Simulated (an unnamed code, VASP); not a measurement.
**One calculation of TiN, two programs**

```
CELL_PARAMETERS angstrom
0.00000 2.08644 2.08644
2.08644 0.00000 2.08644
2.08644 2.08644 0.00000
ATOMIC_POSITIONS crystal
Ti 0.00000 0.00000 0.00000
N 0.50000 0.50000 0.50000
```

Alike in both runs: task relaxation of cell and atoms; functional LDA; k mesh 18 × 18 × 18; occupations gaussian, width 0.1 eV; no spin polarisation.

|  | VASP | unnamed code |
| --- | --- | --- |
| version | VASP 6.6.1 | unnamed code |
| potentials or method | VASP PAW LDA potentials, release 64 (Ti_sv, N) | scalar-relativistic, plane waves, PAW |
| plane-wave cutoff (eV) | 600 | 420 |
| valence electrons in the cell | 17 | 17 |

```tsv
	VASP	unnamed code	unnamed code less VASP
gap on the k mesh at the Fermi level, each at its own relaxed structure (eV)	none	none	-
relaxed volume (Å³/atom)	9.10	9.08	-0.027
relaxed length of the cell vector where the two differ most in proportion (Å)	2.953	2.950	-0.0030
```

The unnamed code warns that its potentials were made for another functional, while VASP's fit it. LDA's correlation is that of Perdew and Zunger in VASP and of Perdew and Wang (1992) in the unnamed code. A gap of «none» marks a metal or a gap that the smearing closes.

Cost of the runs:

|  | VASP | unnamed code |
| --- | --- | --- |
| wall time | not given | 3.1 s |
| run on | 1 core | 6 threads |
| processor | AMD EPYC 7R13 | Arm Neoverse V1 |
| launch command | `mpirun -np 1 vasp_std > vasp.out` | `dft run input.yaml --threads 6 --pin off --max-ram 17408MiB --backend cpu --events-out ev --progress --plain --runs-dir out` |

Each time is that of a single run on a shared host, so it is rough. The unnamed code's time covers its whole relaxation, of 4 steps. The unnamed code was a development build.
